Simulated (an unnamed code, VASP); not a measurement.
## Two plane-wave programs on CdSe

```xyz
4
Lattice="4.0194 0.0000 0.0000 -2.0097 3.4809 0.0000 0.0000 0.0000 6.6587" Properties=species:S:1:pos:R:3 pbc="T T T"
Cd    0.0000    0.0000    0.0000
Cd    0.0000    0.0000    3.3294
Se    0.0000    2.3206    1.6647
Se    2.0097    1.1603    4.9940
```

Alike in both runs: task single point; functional PBE; k mesh 12 × 12 × 4; occupations fermi-dirac, width 0.02 eV; no spin polarisation.

|  | VASP | unnamed code |
| --- | --- | --- |
| version | VASP 6.6.1 | unnamed code |
| potentials or method | VASP PAW PBE potentials, release 64 (Cd, Se) | plane waves, PAW |
| plane-wave cutoff (eV) | 520 | 420 |
| valence electrons in the cell | 36 | 72 |

```tsv
	VASP	unnamed code	unnamed code less VASP
pressure (GPa)	2.1	1.7	-0.37
traceless stress, the component that is largest in VASP (GPa)	-0.08	-0.08	0.000
```

The functional is the same, so the differences come from potentials, cutoffs and numerics. VASP's potentials hold 36 valence electrons a cell and the unnamed code's 72, so a difference there can come from the potentials and not from the codes.

Run times:

|  | VASP | unnamed code |
| --- | --- | --- |
| wall time | not given | 5 s |
| run on | 1 core | 2 threads |
| processor | AMD EPYC 9R14 (Zen 4) | Arm Neoverse V2 |
| launch command | `mpirun -np 1 vasp_std > vasp.out` | `dft run input.yaml --threads 2 --pin off --max-ram 2764MiB --backend cpu --events-out ev --progress --plain --runs-dir out` |

Each run was timed once on a host shared with other jobs, which can slow it. A run may also have computed things that aren't shown. The unnamed code was a development build.
